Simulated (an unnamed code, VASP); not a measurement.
One calculation of Bi2Te3, two programs

INCAR

```
SYSTEM = Bi2Te3
PREC = Accurate
ENCUT = 500
EDIFF = 1E-6
ISMEAR = 0
SIGMA = 0.01
LREAL = .FALSE.
LASPH = .TRUE.
NELM = 120
ALGO = Normal
ISIF = 2
LWAVE = .FALSE.
LCHARG = .TRUE.
GGA = PS
LELF = .TRUE.
LVHAR = .TRUE.
NBANDS = 32
GGA_COMPAT = .FALSE.
```

Contents of KPOINTS:

```
regular mesh
0
G
  3 3 3
  0 0 0
```

The input POSCAR:

```
Bi2Te3
1.0
    2.2085000000      1.2750780700      9.9466666700
   -2.2085000000      1.2750780700      9.9466666700
    0.0000000000     -2.5501561400      9.9466666700
Bi Te
2 3
Direct
    0.1880000000      0.1880000000      0.1880000000
    0.5980000000      0.5980000000      0.5980000000
    0.3890000000      0.3890000000      0.3890000000
    0.8000000000      0.8000000000      0.8000000000
    0.0000000000      0.0000000000      0.0000000000
```

Input for the unnamed code:

```yaml
crystal:
  lattice:
    - [2.2085, 1.27507807, 9.94666667]
    - [-2.2085, 1.27507807, 9.94666667]
    - [0.0, -2.55015614, 9.94666667]
  atoms:
    - { symbol: Bi, position: [0.188, 0.18800000000000003, 0.188] }
    - { symbol: Bi, position: [0.598, 0.5980000000000001, 0.598] }
    - { symbol: Te, position: [0.389, 0.389, 0.389] }
    - { symbol: Te, position: [0.8, 0.8, 0.8] }
    - { symbol: Te, position: [0.0, 0.0, 0.0] }
basis:
  ecutwfc: 630.0
  xc_grid: 3
kpoints:
  mp_grid:
    grid: [3, 3, 3]
hamiltonian:
  xc: pbesol
scf:
  mixing:
    algorithm: broyden
    beta: 0.2
    ndim: 8
  occupations:
    method: fixed
output:
  forces: true
  stress: true
```

Alike in both runs: task single point; functional PBEsol; k mesh 3 × 3 × 3; no spin polarisation.

```csv
,VASP,unnamed code
version,VASP 6.6.1,unnamed code
potentials or method,"VASP PAW PBE potentials, release 64 (Bi_d, Te), cutoff 500 eV","plane waves, PAW"
occupations,"gaussian, width 0.01 eV",fixed
valence electrons in the cell,48,78
```

The unnamed code gave:

- pressure (GPa): -1.0
- traceless stress, the component that is largest in VASP (GPa): -0.36
- rms of the force components (eV/Å): 0.490

Question: Which values does VASP return?

Answer: Pressure (GPa): -1.0; traceless stress, the component that is largest in VASP (GPa): -0.36; rms of the force components (eV/Å): 0.498.

VASP's potentials were made for PBE, not for PBEsol. Atom by atom the forces differ by 0.008 eV/Å (rms over components). VASP's potentials hold 48 valence electrons a cell and the unnamed code's 78, so a difference there can come from the potentials and not from the codes.

The k mesh is coarse, so the values compare programs but aren't converged. Neither program's run includes spin-orbit coupling.
